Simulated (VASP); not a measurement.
# Pb: single point with PBEsol

Pb:

```xyz
2
Lattice="3.4187 0.0000 0.0000 -1.7093 2.9607 0.0000 0.0000 0.0000 5.4079" Properties=species:S:1:pos:R:3 pbc="T T T"
Pb    0.0000    1.9738    1.3520
Pb    1.7093    0.9869    4.0559
```

This isn't the form of Pb at room conditions, which is fcc.

```json
{
 "Program": "VASP 6.6.1",
 "Task": "single point",
 "Functional": "PBEsol",
 "Potentials or basis": "VASP PAW PBE potentials, release 64 (Pb_d)",
 "Cutoff": "500 eV",
 "k mesh": "7 × 7 × 4",
 "Occupations": "methfessel-paxton, width 0.1 eV",
 "Spin": "no spin polarisation",
 "Dipole correction": "no",
 "Further INCAR settings": "ALGO = Normal; EDIFF = 1e-06; NBANDS = 21"
}
```

```yaml
Pressure: 4.9 GPa
Band_gap_on_the_k_mesh: zero (bands 14 and 15 overlap by 6.84 eV)
```

Stress tensor (GPa, compression positive):
```
4.85 0.00 0.00
0.00 4.85 0.00
0.00 0.00 5.06
```

Levels at points of the mesh, in eV from the Fermi level:
| k point | band 11 | band 12 | band 13 | band 14 | band 15 | band 16 | band 17 | band 18 |
| --- | --- | --- | --- | --- | --- | --- | --- | --- |
| (0.00, 0.00, 0.00) | -12.57 | -7.97 | -4.71 | 5.71 | 5.71 | 7.83 | 7.83 | 8.92 |
| (0.00, 0.00, 0.50) | -11.15 | -11.15 | 1.30 | 1.30 | 6.72 | 6.72 | 6.72 | 6.72 |

It took 24 s on 1 thread of Intel Xeon 8481C, on a shared host, peak memory 0.18 GiB.

Caveat: the cell stands under pressure; the PAW data sets were made with another functional, which shifts forces and pressure a little; spin-orbit coupling is left out, which moves the levels of the heavy elements.
